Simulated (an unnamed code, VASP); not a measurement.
# Two plane-wave programs on Yb3BP3

The input INCAR:

```
SYSTEM = Yb3BP3
ALGO = Normal
EDIFF = 1E-6
ENCUT = 520
GGA = PE
ISIF = 2
ISMEAR = 0
LASPH = .TRUE.
LCHARG = .FALSE.
LREAL = .FALSE.
LWAVE = .FALSE.
NBANDS = 54
NELM = 100
PREC = Accurate
SIGMA = 0.1
```

Contents of KPOINTS:

```
k-points
0
G
  8 8 8
  0 0 0
```

The input POSCAR:

```
Yb3BP3
1.0
    5.2762566528      0.0000000000      0.0000000000
    0.0000000000      5.2762566528      0.0000000000
    0.0000000000      0.0000000000      5.2762566528
Yb B P
3 1 3
Direct
    0.5000000000      0.5000000000      0.0000000000
    0.0000000000      0.5000000000      0.5000000000
    0.5000000000      0.0000000000      0.5000000000
    0.5000000000      0.5000000000      0.5000000000
    0.5000000000      0.0000000000      0.0000000000
    0.0000000000      0.5000000000      0.0000000000
    0.0000000000      0.0000000000      0.5000000000
```

Input for the unnamed code:

```yaml
crystal:
  lattice:
    - [5.2762566528, 0.0, 0.0]
    - [0.0, 5.2762566528, 0.0]
    - [0.0, 0.0, 5.2762566528]
  atoms:
    - { symbol: Yb, position: [0.5, 0.5, 0.0] }
    - { symbol: Yb, position: [0.0, 0.5, 0.5] }
    - { symbol: Yb, position: [0.5, 0.0, 0.5] }
    - { symbol: B, position: [0.5, 0.5, 0.5] }
    - { symbol: P, position: [0.5, 0.0, 0.0] }
    - { symbol: P, position: [0.0, 0.5, 0.0] }
    - { symbol: P, position: [0.0, 0.0, 0.5] }
basis:
  ecutwfc: 420
kpoints:
  mp_grid: { grid: [8, 8, 8] }
hamiltonian:
  xc: pbe
scf:
  occupations: { method: gaussian, width: 0.1 }
output:
  forces: true
  stress: true
  eigenvalues: true
```

Alike in both runs: task single point; functional PBE; k mesh 8 × 8 × 8; occupations gaussian, width 0.1 eV; no spin polarisation.

|  | VASP | unnamed code |
| --- | --- | --- |
| version | VASP 6.6.1 | unnamed code |
| potentials or method | VASP PAW PBE potentials, release 64 (Yb, B, P) | scalar-relativistic, plane waves, PAW |
| plane-wave cutoff (eV) | 520 | 420 |
| valence electrons in the cell | 90 | 90 |

|  | VASP | unnamed code | unnamed code less VASP |
| --- | --- | --- | --- |
| gap on the k mesh at the Fermi level (eV) | none | none | - |
| pressure (GPa) | 6.3 | 6.4 | +0.10 |

A gap of «none» marks a metal or a gap that the smearing closes.

Spin-orbit coupling is off throughout.

Run times:

- unnamed code: 21 s of wall time on 1 thread of an Arm Neoverse V2, started by `dft run input.yaml --threads 1 --pin off --max-ram 2048MiB --backend cpu --events-out ev --progress --plain --runs-dir out`.

Each run was timed once on a host shared with other jobs, which can slow it. A time includes anything else that the run computed. The unnamed code was a development build. These times show the scale of the cost.
